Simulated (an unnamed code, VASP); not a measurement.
# HfC: VASP beside the unnamed code

```
CELL_PARAMETERS angstrom
0.00000 2.55994 2.55994
2.52211 0.03783 2.52211
2.52211 2.52211 0.03783
ATOMIC_POSITIONS crystal
Hf 0.00000 0.00000 0.00000
C 0.25000 0.25000 0.25000
```

Change from the starting cell: strain e4 = +0.03, atoms carried along.

Alike in both runs: task single point; functional PBE; k mesh 12 × 12 × 12; occupations gaussian, width 0.05 eV; no spin polarisation.

```csv
,VASP,unnamed code
version,VASP 6.6.1,unnamed code
potentials or method,"VASP PAW PBE potentials, release 64 (Hf_pv, C)","scalar-relativistic, plane waves, PAW"
plane-wave cutoff (eV),520,420
valence electrons in the cell,14,30
```

|  | VASP | unnamed code | unnamed code less VASP |
| --- | --- | --- | --- |
| gap on the k mesh at the Fermi level (eV) | 0.29 | 0.29 | -0.003 |
| least direct gap on the mesh (eV) | 0.29 | 0.29 | -0.003 |
| pressure (GPa) | -0.2 | 0.1 | +0.37 |
| traceless stress, the component that is largest in VASP (GPa) | -3.12 | -3.10 | +0.017 |
| rms of the force components (eV/Å) | 0.181 | 0.180 | -0.0011 |

Atom by atom the forces differ by 0.001 eV/Å (rms over components). With one functional, cell and mesh, what is left measures potentials, basis and numerics. VASP's potentials hold 14 valence electrons a cell and the unnamed code's 30, so a difference there can come from the potentials and not from the codes.

Spin-orbit coupling is off throughout.

How long it took:

- unnamed code: 12 s of wall time on 2 threads of an Arm Neoverse N1, started by `dft run input.yaml --threads 2 --pin off --max-ram 2662MiB --backend cpu --events-out ev --progress --plain --runs-dir out`.

Each time is that of a single run on a shared host, so it is rough. A run may also have computed things that aren't shown. The unnamed code was a development build.
